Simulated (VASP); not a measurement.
# WC4 (Pm-3m) in VASP: relaxation of cell and atoms with PBE

Aim: the relaxation of cell and atoms of WC4 with PBE.

Program: VASP 6.6.1. These are calculated values, not measurements. Logs are shortened: lines on timing, memory, paths and dates and some standing lists are left out, and cuts for length are marked.

### 1 The cell of the first run

The structure is cubic, space group Pm-3m (No. 221). Conventional cell: a = 4.123 Å, b = 4.123 Å, c = 4.123 Å, α = 90.00°, β = 90.00°, γ = 90.00°. Within 2.7 Å of W (site symmetry m-3m) lie 6 C at 2.06 Å. Within 3.8 Å of C (site symmetry m-3m) lie 12 C at 2.92 Å and 8 W at 3.57 Å. C (site symmetry 4/mmm) has 2 W at 2.06 Å within 2.7 Å.

The cell was generated, and may not be a known phase.

### 2 Relaxation of cell and atoms, PBE

INCAR

```
PREC = Accurate ; ENCUT = 600
EDIFF = 1E-7 ; ISMEAR = 0
SIGMA = 0.2 ; LREAL = F
LASPH = T ; NELM = 120
ALGO = Normal ; ISIF = 3
LWAVE = F ; LCHARG = F
GGA = PE ; IBRION = 2
NSW = 36 ; EDIFFG = -0.08
GGA_COMPAT = F ; NELMIN = 4
```

KPOINTS

```
regular mesh
0
Gamma
  4 4 4
```

POSCAR

```
WC4
1.0
    4.1226301700      0.0000000000      0.0000000000
    0.0000000000      4.1226301700      0.0000000000
    0.0000000000      0.0000000000      4.1226301700
W C
1 4
Direct
    0.5000000000      0.5000000000      0.5000000000
    0.0000000000      0.0000000000      0.0000000000
    0.5000000000      0.5000000000      0.0000000000
    0.5000000000      0.0000000000      0.5000000000
    0.0000000000      0.5000000000      0.5000000000
```

Potentials or basis: VASP PAW PBE potentials, release 64 (W_sv, C).

On the command line:

```console
cat potpaw_PBE.64/W_sv/POTCAR potpaw_PBE.64/C/POTCAR > POTCAR
mpirun -np 1 vasp_std > vasp.out
```

OUTCAR:

```text
PREC = Accurate
   ENCUT = 600
   EDIFF = 1E-7
   ISMEAR = 0
   LREAL = F
   LASPH = T
   NELM = 120
   ISIF = 3
   GGA = PE
   IBRION = 2
   NSW = 36
   EDIFFG = -0.08
   NELMIN = 4

 ion  position               nearest neighbor table
   1  0.500  0.500  0.500-   3 2.06   4 2.06   5 2.06   3 2.06   4 2.06   5 2.06
   2  0.000  0.000  0.000-
   3  0.500  0.500  0.000-   1 2.06   1 2.06
   4  0.500  0.000  0.500-   1 2.06   1 2.06
   5  0.000  0.500  0.500-   1 2.06   1 2.06

  LATTYP: Found a simple cubic cell.
 ALAT       =     4.1226301700

  Lattice vectors:

 A1 = (   4.1226301700,   0.0000000000,   0.0000000000)
 A2 = (   0.0000000000,   4.1226301700,   0.0000000000)
 A3 = (   0.0000000000,   0.0000000000,   4.1226301700)

Analysis of symmetry for initial positions (statically):
=====================================================================
 Subroutine PRICEL returns:
 Original cell was already a primitive cell.

 Routine SETGRP: Setting up the symmetry group for a
 simple cubic supercell.

 Subroutine GETGRP returns: Found 48 space group operations
 (whereof 48 operations were pure point group operations)
 out of a pool of 48 trial point group operations.

The static configuration has the point symmetry O_h .

Analysis of symmetry for dynamics (positions and initial velocities):
=====================================================================
 Subroutine PRICEL returns:
 Original cell was already a primitive cell.

 Routine SETGRP: Setting up the symmetry group for a
 simple cubic supercell.

 Subroutine GETGRP returns: Found 48 space group operations
 (whereof 48 operations were pure point group operations)
 out of a pool of 48 trial point group operations.

The dynamic configuration has the point symmetry O_h .

 Subroutine INISYM returns: Found 48 space group operations
 (whereof 48 operations are pure point group operations),
 and found     1 'primitive' translations

----------------------------------------------------------------------------------------

                                     Primitive cell

  volume of cell :      70.0686

  direct lattice vectors                    reciprocal lattice vectors
     4.122630170  0.000000000  0.000000000     0.242563596  0.000000000  0.000000000
     0.000000000  4.122630170  0.000000000     0.000000000  0.242563596  0.000000000
     0.000000000  0.000000000  4.122630170     0.000000000  0.000000000  0.242563596

  length of vectors
     4.122630170  4.122630170  4.122630170     0.242563596  0.242563596  0.242563596

  position of ions in fractional coordinates (direct lattice)
     0.500000000  0.500000000  0.500000000
     0.000000000  0.000000000  0.000000000
     0.500000000  0.500000000  0.000000000
     0.500000000  0.000000000  0.500000000
     0.000000000  0.500000000  0.500000000

  ion indices of the primitive-cell ions
   primitive index   ion index
                 1           1
                 2           2
                 3           3
                 4           4
                 5           5

----------------------------------------------------------------------------------------

 KPOINTS: regular mesh

Automatic generation of k-mesh.
 Grid dimensions read from file:
 generate k-points for:    4    4    4

 Generating k-lattice:

  Cartesian coordinates                     Fractional coordinates (reciprocal lattice)
     0.060640899  0.000000000  0.000000000     0.250000000  0.000000000  0.000000000
     0.000000000  0.060640899  0.000000000     0.000000000  0.250000000  0.000000000
     0.000000000  0.000000000  0.060640899     0.000000000  0.000000000  0.250000000

  Length of vectors
     0.060640899  0.060640899  0.060640899

  Shift w.r.t. Gamma in fractional coordinates (k-lattice)
     0.000000000  0.000000000  0.000000000

 Subroutine IBZKPT returns following result:
 ===========================================

 Found     10 irreducible k-points:

 Following reciprocal coordinates:
            Coordinates               Weight
  0.000000  0.000000  0.000000      1.000000
  0.250000  0.000000  0.000000      6.000000
  0.500000  0.000000  0.000000      3.000000
  0.250000  0.250000  0.000000     12.000000
  0.500000  0.250000  0.000000     12.000000
  0.500000  0.500000  0.000000      3.000000
  0.250000  0.250000  0.250000      8.000000
  0.500000  0.250000  0.250000     12.000000
  0.500000  0.500000  0.250000      6.000000
  0.500000  0.500000  0.500000      1.000000
   k-points           NKPTS =     10   k-points in BZ     NKDIM =     10   number of bands    NBANDS=     19
   number of dos      NEDOS =    301   number of ions     NIONS =      5
   total plane-waves  NPLWV =  46656
   dimension x,y,z NGX =    36 NGY =   36 NGZ =   36
   dimension x,y,z NGXF=    72 NGYF=   72 NGZF=   72
   ions per type =               1   4
   NGX,Y,Z   is equivalent  to a cutoff of  14.52, 14.52, 14.52 a.u.
   NGXF,Y,Z  is equivalent  to a cutoff of  29.03, 29.03, 29.03 a.u.
 SYSTEM =  unknown system
   PREC   = accura    normal or accurate (medium, high low for compatibility)
   ISTART =      0    job   : 0-new  1-cont  2-samecut
   ICHARG =      2    charge: 1-file 2-atom 10-const
   ISPIN  =      1    spin polarized calculation?
   LNONCOLLINEAR =      F non collinear calculations
   LSORBIT =      F    spin-orbit coupling
   LASPH  =      T    aspherical Exc in radial PAW
   ENCUT  =  600.0 eV  44.10 Ry    6.64 a.u.   8.23  8.23  8.23*2*pi/ulx,y,z
   NELM   =    120;   NELMIN=  4; NELMDL= -5     # of ELM steps
   EDIFF  = 0.1E-06   stopping-criterion for ELM
   LREAL  =      F    real-space projection
   EDIFFG = -.8E-01   stopping-criterion for IOM
   NSW    =     36    number of steps for IOM
   IBRION =      2    ionic relax: 0-MD 1-quasi-New 2-CG
   NFREE  =      1    steps in history (QN), initial steepest desc. (CG)
   ISIF   =      3    stress and relaxation
   ISYM   =      2    0-nonsym 1-usesym 2-fastsym
   POTIM  = 0.5000    time-step for ionic-motion
   TEBEG  =    0.0;   TEEND  =   0.0 temperature during run
   PSTRESS=    0.0 pullay stress
   NELECT =      30.0000    total number of electrons
   NUPDOWN=      -1.0000    fix difference up-down
   EMIN   =  10.00;   EMAX   =-10.00  energy-range for DOS
   EFERMI =   0.00;   METHOD = LEGACY
   ISMEAR =     0;   SIGMA  =   0.20  broadening in eV -4-tet -1-fermi 0-gaus
   EFERMI_NEDOS =   21; number of points for ismear=-14 and -15
   IALGO  =     38    algorithm
   IMIX   =      4    mixing-type and parameters
     AMIX     =   0.40;   BMIX     =  1.00
     AMIX_MAG =   1.60;   BMIX_MAG =  1.00
  volume/ion in A,a.u.               =      14.01        94.57
  Fermi-wavevector in a.u.,A,eV,Ry     =   1.233884  2.331702 20.714446  1.522469
  Thomas-Fermi vector in A             =   2.368596
   LORBIT       =      0    0 simple, 1 ext, 2 COOP (PROOUT), +10 PAW based schemes
   GGA     = PE    functional components
   LHFCALC =     F    Hartree Fock is set to
   AEXX    =    0.0000 exact exchange contribution
   IVDW    =     0    specifies the selected vdW correction
   LEPSILON=     F    determine dielectric tensor
   LRPA    =     F    only Hartree local field effects (RPA)
 conjugate gradient relaxation of ions
 non-spin polarized calculation
 Gauss-broadening in eV      SIGMA  =   0.20
  energy-cutoff  :      600.00
  volume of cell :       70.07
 maximum number of plane-waves:      2360
 NGX is ok and might be reduce to    36

--------------------------------------- Ionic step        1  -------------------------------------------

 number of electron      29.9999999 magnetization

 Free energy of the ion-electron system (eV)
  ---------------------------------------------------
  ext. energy  EPLUGINS =         0.00000000
  ---------------------------------------------------
  free energy    TOTEN  =       -33.83811746 eV

  energy without entropy =      -33.75544568  energy(sigma->0) =      -33.79678157

 E-fermi :   3.4089     XC(G=0): -10.3788

 val. band max:        3.3506384227   @ k =   0.5000   0.0000   0.0000
 cond. band min:       3.4226047216   @ k =   0.5000   0.0000   0.0000
 fundamental gap:      0.0719662990
 Fermi energy:         3.4088942772

 k-point     1 :       0.0000    0.0000    0.0000
  band No.  band energies     occupation
      1     -70.4287      2.00000
      2     -34.7194      2.00000
      3     -34.7194      2.00000
      4     -34.7194      2.00000
      5      -9.0264      2.00000
      6      -6.3271      2.00000
[... 11 lines left out ...]
     18       4.0538      0.00001
     19       4.0538      0.00001
[... 257 lines left out ...]
 POSITION                                       TOTAL-FORCE (eV/Angst)
 -----------------------------------------------------------------------------------
      2.03027      2.03027      2.03027         0.000000      0.000000      0.000000
      0.00000      0.00000      0.00000        -0.000000     -0.000000      0.000000
      2.03027      2.03027     -0.00000        -0.000000     -0.000000      0.000000
      2.03027      0.00000      2.03027        -0.000000     -0.000000      0.000000
      0.00000      2.03027      2.03027        -0.000000     -0.000000      0.000000
 -----------------------------------------------------------------------------------
    total drift:                                0.000000      0.000000      0.000000

  FREE ENERGIE OF THE ION-ELECTRON SYSTEM (eV)
  ---------------------------------------------------
  free  energy   TOTEN  =       -33.8407576286 eV

  energy  without entropy=      -33.7454937944  energy(sigma->0) =      -33.79312571

--------------------------------------- Ionic step        3  -------------------------------------------

 number of electron      29.9999998 magnetization

 Free energy of the ion-electron system (eV)
  ---------------------------------------------------
  ext. energy  EPLUGINS =         0.00000000
  ---------------------------------------------------
  free energy    TOTEN  =       -33.85678685 eV

  energy without entropy =      -33.76855715  energy(sigma->0) =      -33.81267200

 E-fermi :   3.6192     XC(G=0): -10.4875

 val. band max:        3.5476661321   @ k =   0.2500   0.2500   0.2500
 cond. band min:       3.6335724666   @ k =   0.5000   0.0000   0.0000
 fundamental gap:      0.0859063345
 Fermi energy:         3.6192030180

 k-point     1 :       0.0000    0.0000    0.0000
  band No.  band energies     occupation
      1     -70.1587      2.00000
      2     -34.4784      2.00000
      3     -34.4784      2.00000
      4     -34.4784      2.00000
      5      -8.9626      2.00000
      6      -6.2038      2.00000
[... 11 lines left out ...]
     18       4.2479      0.00001
     19       4.2479      0.00001
[... 218 lines left out ...]
 POSITION                                       TOTAL-FORCE (eV/Angst)
 -----------------------------------------------------------------------------------
      2.04510      2.04510      2.04510         0.000000      0.000000      0.000000
      0.00000      0.00000      0.00000        -0.000000     -0.000000      0.000000
      2.04510      2.04510     -0.00000        -0.000000     -0.000000      0.000000
      2.04510      0.00000      2.04510        -0.000000     -0.000000      0.000000
      0.00000      2.04510      2.04510        -0.000000     -0.000000      0.000000
 -----------------------------------------------------------------------------------
    total drift:                                0.000000      0.000000      0.000000

  FREE ENERGIE OF THE ION-ELECTRON SYSTEM (eV)
  ---------------------------------------------------
  free  energy   TOTEN  =       -33.8567868457 eV

  energy  without entropy=      -33.7685571518  energy(sigma->0) =      -33.81267200

 reached required accuracy - stopping structural energy minimisation
```

Run time: 70 s. Hardware: 1 thread of Intel Xeon 8481C, shared host; peak memory 0.22 GiB.

What came out:

| Property | Result |
| --- | --- |
| Free energy | -33.8568 eV |
| Relaxed volume | 13.69 Å³/atom |
| Relaxed cell | a = 4.090 Å, b = 4.090 Å, c = 4.090 Å, α = 90.00°, β = 90.00°, γ = 90.00° |
| Space group after relaxing (to 0.1 Å) | Pm-3m (No. 221) |
| Energy gained by relaxing | 3.7 meV/atom |
| Ionic steps | 3 |
| Pressure after relaxing | 0.0 GPa |
| Band gap on the k mesh | zero (bands 15 and 16 overlap by 1.12 eV) |

Step by step:
```
step  energy change (eV)  largest force (eV/Å)  pressure (GPa)  volume (Å³)
   1              0.0000                0.0000           -3.57        70.07
   2             -0.0026                0.0000            3.54        66.95
   3             -0.0187                0.0000           -0.01        68.43
```

Final structure:
```
W C
1.0
     4.09020    0.00000    0.00000
     0.00000    4.09020    0.00000
     0.00000    0.00000    4.09020
W C
1 4
Cartesian
  2.0451 2.0451 2.0451
  0.0000 0.0000 0.0000
  2.0451 2.0451 0.0000
  2.0451 0.0000 2.0451
  0.0000 2.0451 2.0451
```

Levels at points of the mesh, in eV from the Fermi level:
```tsv
k point	band 11	band 12	band 13	band 14	band 15	band 16	band 17	band 18
(0.00, 0.00, 0.00)	-2.92	0.18	0.18	0.18	0.54	0.54	0.57	0.63
(0.50, 0.00, 0.00)	-3.12	-1.43	-1.43	-0.10	0.01	0.11	0.26	0.65
(0.50, 0.50, 0.00)	-3.74	-2.62	-2.62	-1.68	-1.68	-0.28	-0.22	2.04
(0.50, 0.50, 0.50)	-5.18	-5.18	-4.84	-4.84	0.84	0.84	0.84	2.39
```

Caveat: the k points lie up to 0.38 Å⁻¹ apart in the final cell, too coarse for converged energies and pressures of a metal; spin-orbit coupling is left out, which moves the levels of the heavy elements.

The gap in the log of VASP goes by the Fermi energy; the results here count the filled bands.